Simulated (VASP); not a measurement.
Here is a VASP 6.6.1 calculation.

File INCAR:

```
ALGO = Normal ; EDIFF = 1E-6
ENCUT = 600 ; GGA = PS
GGA_COMPAT = F ; ISIF = 2
ISMEAR = -1 ; IVDW = 12
LASPH = T ; LCHARG = F
LREAL = F ; LWAVE = F
NBANDS = 21 ; NELM = 120
PREC = Accurate ; SIGMA = 0.0313
```

KPOINTS

```
k-points
0
Gamma
  5 5 3
```

POSCAR

```
SeF
1.0
    3.8271350000      0.0000000000      0.0000000000
   -1.9135670000      3.3143990000      0.0000000000
    0.0000000000      0.0000000000      6.1922000000
Se F
2 2
Direct
    0.0000000000      0.0000000000      0.0000000000
    0.0000000000      0.0000000000      0.5000000000
    0.3333300000      0.6666700000      0.2500000000
    0.6666600000      0.3333300000      0.7500000000
```

Potentials or basis: VASP PAW PBE potentials, release 64 (Se, F).

The run is started by

```sh
$ cat potpaw_PBE.64/Se/POTCAR potpaw_PBE.64/F/POTCAR > POTCAR
$ mpirun -np 1 vasp_std > vasp.out
```

Question: Estimate the pressure.

Answer: -10.2 GPa.

Question: Predict the dispersion energy per atom.

Answer: -0.138 eV.

Question: Predict the band gap on the k mesh.

Answer: Zero (bands 13 and 14 overlap by 0.24 eV).

Stress tensor (GPa, compression positive):
```
 -6.86   0.00   0.00
  0.00  -6.86   0.00
  0.00   0.00 -16.80
```

Caveat: the k points lie up to 0.38 Å⁻¹ apart; three body term missing; the PAW data sets were made with another functional, which shifts forces and pressure a little.

Cost: the PBEsol+D3(BJ) single point behind this (4 atoms in its input) took 32 s (wall time) on one MPI rank of Intel Xeon 8481C. The host was shared, so the time is rough.
